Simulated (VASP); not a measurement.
# Tm2CdC2 (P6/mmm) in VASP: settings compared

The runs below take Tm2CdC2 through single point, with PBE, PBE+D3(BJ).

Everything below comes from runs of VASP 6.6.1. Logs are shortened: lines on timing, memory, paths and dates and some standing lists are left out, and cuts for length are marked.

## 1. The cell of the first run

Symmetry: P6/mmm, No. 191, hexagonal system. The conventional cell has a = 4.556 Å, b = 4.556 Å, c = 5.508 Å, α = 90.00°, β = 90.00°, γ = 120.00°. Within 3.5 Å of Tm (site symmetry -6m2) lie 3 Tm at 2.63 Å and 6 C at 2.72 Å. Cd (site symmetry 6/mmm) has 2 C at 2.06 Å within 2.7 Å. C (site symmetry 6mm) has 1 C at 1.39 Å within 1.9 Å.

## 2. Single point, PBE

Input file INCAR:

```
SYSTEM = Tm2CdC2
ALGO = Normal
EDIFF = 1E-6
ENCUT = 600
GGA = PE
GGA_COMPAT = .False.
ISIF = 2
ISMEAR = 0
LASPH = .True.
LCHARG = .False.
LMAXMIX = 6
LREAL = .False.
LWAVE = .False.
NBANDS = 27
NELM = 200
PREC = Accurate
SIGMA = 0.1
```

Input file KPOINTS:

```
k-points
0
Gamma
  12 12 8
  0 0 0
```

Input file POSCAR:

```
Tm2CdC2
1.0
    4.5559293950      0.0000000000      0.0000000000
   -2.2779646975      3.9455505939      0.0000000000
    0.0000000000      0.0000000000      5.5075712599
Tm Cd C
2 1 2
Direct
    0.3333333333      0.6666666667      0.0000000000
    0.6666666667      0.3333333333      0.0000000000
    0.0000000000      0.0000000000      0.5000000000
    0.0000000000      0.0000000000      0.1259082362
    0.0000000000      0.0000000000      0.8740917638
```

Potentials or basis: VASP PAW PBE potentials, release 64 (Tm_3, Cd, C), 4f in core.

The run is started by

```sh
$ cat potpaw_PBE.64/Tm_3/POTCAR potpaw_PBE.64/Cd/POTCAR potpaw_PBE.64/C/POTCAR > POTCAR
$ mpirun -np 1 vasp_std > vasp.out
```

OUTCAR:

```text
SYSTEM = Tm2CdC2
   EDIFF = 1E-6
   ENCUT = 600
   GGA = PE
   ISIF = 2
   ISMEAR = 0
   LASPH = .True.
   LREAL = .False.
   NELM = 200
   PREC = Accurate

 ion  position               nearest neighbor table
   1  0.333  0.667  0.000-   2 2.63   2 2.63   2 2.63   5 2.72   4 2.72   5 2.72   4 2.72   5 2.72
                             4 2.72
   2  0.667  0.333  0.000-   1 2.63   1 2.63   1 2.63   5 2.72   4 2.72   4 2.72   5 2.72   4 2.72
                             5 2.72
   3  0.000  0.000  0.500-   4 2.06   5 2.06
   4  0.000  0.000  0.126-   5 1.39   3 2.06   1 2.72   2 2.72   1 2.72   2 2.72   2 2.72   1 2.72

   5  0.000  0.000  0.874-   4 1.39   3 2.06   1 2.72   2 2.72   1 2.72   2 2.72   2 2.72   1 2.72

  LATTYP: Found a hexagonal cell.
 ALAT       =     4.5559293950
 C/A-ratio  =     1.2088798536

  Lattice vectors:

 A1 = (   4.5559293950,   0.0000000000,   0.0000000000)
 A2 = (  -2.2779646975,   3.9455505939,   0.0000000000)
 A3 = (   0.0000000000,   0.0000000000,   5.5075712599)

Analysis of symmetry for initial positions (statically):
=====================================================================
 Subroutine PRICEL returns:
 Original cell was already a primitive cell.

 Routine SETGRP: Setting up the symmetry group for a
 hexagonal supercell.

 Subroutine GETGRP returns: Found 24 space group operations
 (whereof 24 operations were pure point group operations)
 out of a pool of 24 trial point group operations.

The static configuration has the point symmetry D_6h.

Analysis of symmetry for dynamics (positions and initial velocities):
=====================================================================
 Subroutine PRICEL returns:
 Original cell was already a primitive cell.

 Routine SETGRP: Setting up the symmetry group for a
 hexagonal supercell.

 Subroutine GETGRP returns: Found 24 space group operations
 (whereof 24 operations were pure point group operations)
 out of a pool of 24 trial point group operations.

The dynamic configuration has the point symmetry D_6h.

 Subroutine INISYM returns: Found 24 space group operations
 (whereof 24 operations are pure point group operations),
 and found     1 'primitive' translations

----------------------------------------------------------------------------------------

                                     Primitive cell

  volume of cell :      99.0022

  direct lattice vectors                    reciprocal lattice vectors
     4.555929395  0.000000000  0.000000000     0.219494183  0.126725026  0.000000000
    -2.277964697  3.945550594  0.000000000     0.000000000  0.253450051  0.000000000
     0.000000000  0.000000000  5.507571260     0.000000000  0.000000000  0.181568236

  length of vectors
     4.555929395  4.555929395  5.507571260     0.253450051  0.253450051  0.181568236

  position of ions in fractional coordinates (direct lattice)
     0.333333333  0.666666667  0.000000000
     0.666666667  0.333333333  0.000000000
     0.000000000  0.000000000  0.500000000
     0.000000000  0.000000000  0.125908236
     0.000000000  0.000000000  0.874091764

  ion indices of the primitive-cell ions
   primitive index   ion index
                 1           1
                 2           2
                 3           3
                 4           4
                 5           5

----------------------------------------------------------------------------------------

 KPOINTS: k-points

Automatic generation of k-mesh.
 Grid dimensions read from file:
 generate k-points for:   12   12    8

 Generating k-lattice:

  Cartesian coordinates                     Fractional coordinates (reciprocal lattice)
     0.018291182  0.010560419  0.000000000     0.083333333 -0.000000000  0.000000000
     0.000000000  0.021120838  0.000000000     0.000000000  0.083333333  0.000000000
     0.000000000  0.000000000  0.022696030     0.000000000  0.000000000  0.125000000

  Length of vectors
     0.021120838  0.021120838  0.022696030

  Shift w.r.t. Gamma in fractional coordinates (k-lattice)
     0.000000000  0.000000000  0.000000000

 Subroutine IBZKPT returns following result:
 ===========================================

 Found     95 irreducible k-points:

 Following reciprocal coordinates:
            Coordinates               Weight
  0.000000  0.000000  0.000000      1.000000
  0.083333 -0.000000  0.000000      6.000000
  0.166667  0.000000  0.000000      6.000000
  0.250000 -0.000000  0.000000      6.000000
  0.333333  0.000000  0.000000      6.000000
  0.416667 -0.000000  0.000000      6.000000
[... 16 lines left out ...]
  0.250000 -0.000000  0.125000     12.000000
  0.333333  0.000000  0.125000     12.000000
 [... further k-points ...]
   k-points           NKPTS =     95   k-points in BZ     NKDIM =     95   number of bands    NBANDS=     27
   number of dos      NEDOS =    301   number of ions     NIONS =      5
   total plane-waves  NPLWV =  62208
   dimension x,y,z NGX =    36 NGY =   36 NGZ =   48
   dimension x,y,z NGXF=    72 NGYF=   72 NGZF=   96
   ions per type =               2   1   2
   NGX,Y,Z   is equivalent  to a cutoff of  13.14, 13.14, 14.49 a.u.
   NGXF,Y,Z  is equivalent  to a cutoff of  26.27, 26.27, 28.98 a.u.
 SYSTEM =  Tm2CdC2
   PREC   = accura    normal or accurate (medium, high low for compatibility)
   ISTART =      0    job   : 0-new  1-cont  2-samecut
   ICHARG =      2    charge: 1-file 2-atom 10-const
   ISPIN  =      1    spin polarized calculation?
   LNONCOLLINEAR =      F non collinear calculations
   LSORBIT =      F    spin-orbit coupling
   LASPH  =      T    aspherical Exc in radial PAW
   ENCUT  =  600.0 eV  44.10 Ry    6.64 a.u.   9.10  9.10 11.00*2*pi/ulx,y,z
   NELM   =    200;   NELMIN=  2; NELMDL= -5     # of ELM steps
   EDIFF  = 0.1E-05   stopping-criterion for ELM
   LREAL  =      F    real-space projection
   EDIFFG = 0.1E-04   stopping-criterion for IOM
   NSW    =      0    number of steps for IOM
   IBRION =     -1    ionic relax: 0-MD 1-quasi-New 2-CG
   NFREE  =      0    steps in history (QN), initial steepest desc. (CG)
   ISIF   =      2    stress and relaxation
   ISYM   =      2    0-nonsym 1-usesym 2-fastsym
   POTIM  = 0.5000    time-step for ionic-motion
   TEBEG  =    0.0;   TEEND  =   0.0 temperature during run
   PSTRESS=    0.0 pullay stress
   NELECT =      38.0000    total number of electrons
   NUPDOWN=      -1.0000    fix difference up-down
   EMIN   =  10.00;   EMAX   =-10.00  energy-range for DOS
   EFERMI =   0.00;   METHOD = LEGACY
   ISMEAR =     0;   SIGMA  =   0.10  broadening in eV -4-tet -1-fermi 0-gaus
   EFERMI_NEDOS =   21; number of points for ismear=-14 and -15
   IALGO  =     38    algorithm
   IMIX   =      4    mixing-type and parameters
     AMIX     =   0.40;   BMIX     =  1.00
     AMIX_MAG =   1.60;   BMIX_MAG =  1.00
  volume/ion in A,a.u.               =      19.80       133.62
  Fermi-wavevector in a.u.,A,eV,Ry     =   1.189747  2.248295 19.259004  1.415497
  Thomas-Fermi vector in A             =   2.325847
   LORBIT       =      0    0 simple, 1 ext, 2 COOP (PROOUT), +10 PAW based schemes
   GGA     = PE    functional components
   LHFCALC =     F    Hartree Fock is set to
   AEXX    =    0.0000 exact exchange contribution
   IVDW    =     0    specifies the selected vdW correction
   LEPSILON=     F    determine dielectric tensor
   LRPA    =     F    only Hartree local field effects (RPA)
 non-spin polarized calculation
 Gauss-broadening in eV      SIGMA  =   0.10
  energy-cutoff  :      600.00
  volume of cell :       99.00
 maximum number of plane-waves:      3334
   NGX = 19   NGY = 19   NGZ = 21

 number of electron      37.9999995 magnetization

 Free energy of the ion-electron system (eV)
  ---------------------------------------------------
  ext. energy  EPLUGINS =         0.00000000
  ---------------------------------------------------
  free energy    TOTEN  =       -22.42138189 eV

  energy without entropy =      -22.40577874  energy(sigma->0) =      -22.41358031

 E-fermi :   3.4871     XC(G=0): -10.0248

 val. band max:        3.4775334669   @ k =   0.0000   0.0000   0.0000
 cond. band min:       3.4904642247   @ k =   0.5000  -0.0000   0.1250
 fundamental gap:      0.0129307578
 Fermi energy:         3.4870794489

 k-point     1 :       0.0000    0.0000    0.0000
  band No.  band energies     occupation
      1     -23.6412      2.00000
      2     -23.6412      2.00000
      3     -22.6156      2.00000
      4     -21.9641      2.00000
      5     -21.6984      2.00000
      6     -21.6984      2.00000
[... 19 lines left out ...]
     26       7.5995      0.00000
     27       7.6324      0.00000

 k-point     2 :       0.0833   -0.0000    0.0000
  band No.  band energies     occupation
      1     -23.6561      2.00000
      2     -23.6205      2.00000
      3     -22.6060      2.00000
      4     -21.9742      2.00000
      5     -21.7264      2.00000
      6     -21.6786      2.00000
[... 19 lines left out ...]
     26       7.5380      0.00000
     27       7.5913      0.00000

 k-point     3 :       0.1667    0.0000    0.0000
  band No.  band energies     occupation
      1     -23.6954      2.00000
      2     -23.5622      2.00000
      3     -22.5781      2.00000
      4     -22.0037      2.00000
      5     -21.8034      2.00000
      6     -21.6257      2.00000
[... 19 lines left out ...]
     26       7.3420      0.00000
     27       7.5591      0.00000

 k-point     4 :       0.2500   -0.0000    0.0000
  band No.  band energies     occupation
      1     -23.7462      2.00000
      2     -23.4775      2.00000
      3     -22.5345      2.00000
      4     -22.0493      2.00000
      5     -21.9109      2.00000
      6     -21.5564      2.00000
[... 19 lines left out ...]
     26       7.1853      0.00000
     27       7.5882      0.00000
[... 516 lines left out ...]
      4     -22.0038      2.00000
      5     -21.8034      2.00000
      6     -21.6257      2.00000
[... 19 lines left out ...]
     26       6.5715      0.00000
     27       7.8557      0.00000

 k-point    23 :       0.2500   -0.0000    0.1250
  band No.  band energies     occupation
      1     -23.7462      2.00000
      2     -23.4774      2.00000
      3     -22.5348      2.00000
      4     -22.0494      2.00000
      5     -21.9109      2.00000
      6     -21.5565      2.00000
[... 19 lines left out ...]
     26       6.8199      0.00000
     27       7.4844      0.00000

 k-point    24 :       0.3333    0.0000    0.1250
  band No.  band energies     occupation
      1     -23.7941      2.00000
      2     -23.3847      2.00000
      3     -22.4809      2.00000
      4     -22.1053      2.00000
      5     -22.0231      2.00000
      6     -21.4900      2.00000
[... 19 lines left out ...]
     26       7.1795      0.00000
     27       7.6954      0.00000

 [... further k-points ...]

------------------------ aborting loop because EDIFF is reached ----------------------------------------

  FORCE on cell =-STRESS in cart. coord.  units (eV):
  Direction    XX          YY          ZZ          XY          YZ          ZX
  --------------------------------------------------------------------------------------
  -------------------------------------------------------------------------------------
  Total        0.3816844      0.3816844      0.7179798      0.0000000      0.0000000      0.0000000
  in kB        6.1768963      6.1768963     11.6192497      0.0000000      0.0000000      0.0000000
  external PRESSURE =       7.9910141 kB  Pullay stress =       0.0000000 kB

 VOLUME and BASIS-vectors are now :
 -----------------------------------------------------------------------------
  energy-cutoff  :      600.00
  volume of cell :       99.00
      direct lattice vectors                 reciprocal lattice vectors
     4.555929395  0.000000000  0.000000000     0.219494183  0.126725026  0.000000000
    -2.277964697  3.945550594  0.000000000     0.000000000  0.253450051  0.000000000
     0.000000000  0.000000000  5.507571260     0.000000000  0.000000000  0.181568236

 POSITION                                       TOTAL-FORCE (eV/Angst)
 -----------------------------------------------------------------------------------
     -0.00000      2.63037      0.00000         0.000000      0.000000      0.000000
      2.27796      1.31518      0.00000        -0.000000     -0.000000      0.000000
      0.00000      0.00000      2.75379        -0.000000      0.000000      0.000000
      0.00000      0.00000      0.69345         0.000000     -0.000000     -0.051628
      0.00000      0.00000      4.81412         0.000000      0.000000      0.051628
 -----------------------------------------------------------------------------------
    total drift:                                0.000000      0.000000      0.000000

  FREE ENERGIE OF THE ION-ELECTRON SYSTEM (eV)
  ---------------------------------------------------
  free  energy   TOTEN  =       -22.4213818926 eV

  energy  without entropy=      -22.4057787355  energy(sigma->0) =      -22.41358031
```

Run time: 4.1 min. Hardware: 1 thread of Intel Xeon Platinum 8488C (Sapphire Rapids), shared host; peak memory 0.46 GiB.

What came out:

```yaml
Free_energy: -22.4214 eV
Pressure: 0.8 GPa
Largest_force: 0.052 eV/Å
Band_gap_on_the_k_mesh: zero (bands 19 and 20 overlap by 1.19 eV)
```

Forces in eV/Å, atoms in the order of the input:
```
Tm   0.000  0.000  0.000
Tm   0.000  0.000  0.000
Cd   0.000  0.000  0.000
C    0.000  0.000 -0.052
C    0.000  0.000  0.052
```

Caveat: spin-orbit coupling is left out, which moves the levels of the heavy elements; the 4f electrons are frozen in the core, so they carry no moment and show no levels.

(Continued in part 2 of 2.)
